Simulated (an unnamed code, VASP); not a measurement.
# TiAl3: VASP beside the unnamed code

The input INCAR:

```
PREC     = Accurate       # precision mode
ENCUT    = 520            # plane-wave cutoff, eV
EDIFF    = 1E-6           # SCF threshold, eV
ISMEAR   = 0              # smearing method
SIGMA    = 0.15           # smearing width, eV
LREAL    = F              # projectors in reciprocal space
LASPH    = T              # aspherical terms in the spheres
NELM     = 100            # most SCF steps
ALGO     = Fast           # electronic algorithm
ISIF     = 2              # what is computed and relaxed
LWAVE    = F              # write WAVECAR
LCHARG   = F              # write CHGCAR
GGA      = PS             # functional
NBANDS   = 18             # bands
```

KPOINTS

```
Automatic mesh
0
Gamma
  18 18 18
```

The input POSCAR:

```
TiAl3
1.0
   -1.9077740733      1.9077740733      4.2769968076
    1.9077740733     -1.9077740733      4.2769968076
    1.9077740733      1.9077740733     -4.2769968076
Ti Al
1 3
Direct
    0.0000000000      0.0000000000      0.0000000000
    0.5000000000      0.5000000000      0.0000000000
    0.7500000000      0.2500000000      0.5000000000
    0.2500000000      0.7500000000      0.5000000000
```

Input for the unnamed code:

```yaml
crystal:
  lattice:
    - [-1.9077740733, 1.9077740733, 4.2769968076]
    - [1.9077740733, -1.9077740733, 4.2769968076]
    - [1.9077740733, 1.9077740733, -4.2769968076]
  atoms:
    - { symbol: Ti, position: [0.0, 0.0, 0.0] }
    - { symbol: Al, position: [0.5, 0.5, 0.0] }
    - { symbol: Al, position: [0.75, 0.25, 0.5] }
    - { symbol: Al, position: [0.25, 0.75, 0.5] }
basis:
  ecutwfc: 420
kpoints:
  mp_grid: { grid: [18, 18, 18] }
hamiltonian:
  xc: pbesol
scf:
  occupations: { method: gaussian, width: 0.15 }
output:
  forces: true
  stress: true
  eigenvalues: true
```

Alike in both runs: task single point; functional PBEsol; k mesh 18 × 18 × 18; occupations gaussian, width 0.15 eV; no spin polarisation.

|  | VASP | unnamed code |
| --- | --- | --- |
| version | VASP 6.6.1 | unnamed code |
| potentials or method | VASP PAW PBE potentials, release 64 (Ti_sv, Al) | scalar-relativistic, plane waves, PAW |
| plane-wave cutoff (eV) | 520 | 420 |
| valence electrons in the cell | 21 | 21 |

The unnamed code gave:

| Item | Value |
| --- | --- |
| gap on the k mesh at the Fermi level (eV) | none |
| pressure (GPa) | 0.0 |
| traceless stress, the component that is largest in VASP (GPa) | -0.07 |

What did VASP give for the same quantities?

gap on the k mesh at the Fermi level (eV): none; pressure (GPa): 0.1; traceless stress, the component that is largest in VASP (GPa): -0.09.

VASP's potentials were made for PBE, not for PBEsol. A gap of «none» marks a metal or a gap that the smearing closes. The functional is the same, so the differences come from potentials, cutoffs and numerics.

Cost of the runs:

- unnamed code: 14 s of wall time on 1 thread of an Intel Xeon 6975P-C (Granite Rapids), started by `dft run input.yaml --threads 1 --pin off --max-ram 2560MiB --backend cpu --events-out ev --progress --plain --runs-dir out`.

Each time is that of a single run on a host shared with other jobs, which can slow it. A run may also have computed things that aren't shown. The unnamed code was a development build. These times show the scale of the cost.
